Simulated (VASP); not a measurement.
Write the native input for VASP 6.6.1 that does the following.

| Quantity | Value |
| --- | --- |
| Task | single point |
| Functional | PBE |
| Potentials or basis | VASP PAW PBE potentials, release 64 (Sn_d) |
| Cutoff | 520 eV |
| k mesh | 15 × 15 × 15 |
| Occupations | fermi-dirac, width 0.03 eV |
| Spin | no spin polarisation |
| Dipole correction | no |
| Further INCAR settings | ALGO = Normal; EDIFF = 1e-06; NBANDS = 13 |

The structure of Sn lies in POSCAR:

```
Sn
1.0
   -1.9222150934      1.9222150934      1.9222150934
    1.9222150934     -1.9222150934      1.9222150934
    1.9222150934      1.9222150934     -1.9222150934
Sn
1
Direct
    0.0000000000      0.0000000000      0.0000000000
```

This isn't the form of Sn at room conditions, which is tetragonal (white tin).

These files were run (other wordings do the same):

INCAR

```
SYSTEM = Sn
PREC = Accurate
ENCUT = 520
EDIFF = 1E-6
ISMEAR = -1
SIGMA = 0.03
LREAL = .FALSE.
LASPH = .TRUE.
NELM = 60
ALGO = Normal
ISIF = 2
LWAVE = .FALSE.
LCHARG = .TRUE.
GGA = PE
LELF = .TRUE.
LVHAR = .TRUE.
NBANDS = 13
```

KPOINTS

```
regular mesh
0
G
  15 15 15
  0 0 0
```

Potentials or basis: VASP PAW PBE potentials, release 64 (Sn_d).

Command:

```sh
$ cat potpaw_PBE.64/Sn_d/POTCAR > POTCAR
$ mpirun -np 1 vasp_std > vasp.out
```

It gave:

```
Pressure               : -1.3 GPa
Band gap on the k mesh : zero (bands 7 and 8 overlap by 9.89 eV)
```

Caveat: spin-orbit coupling is left out, which moves the levels of the heavy elements.

Wall time 30 s on 1 thread of Intel(R) Xeon(R) Platinum 8259CL CPU @ 2.50GHz (Skylake/Cascade Lake) (shared host), peak memory 0.18 GiB.
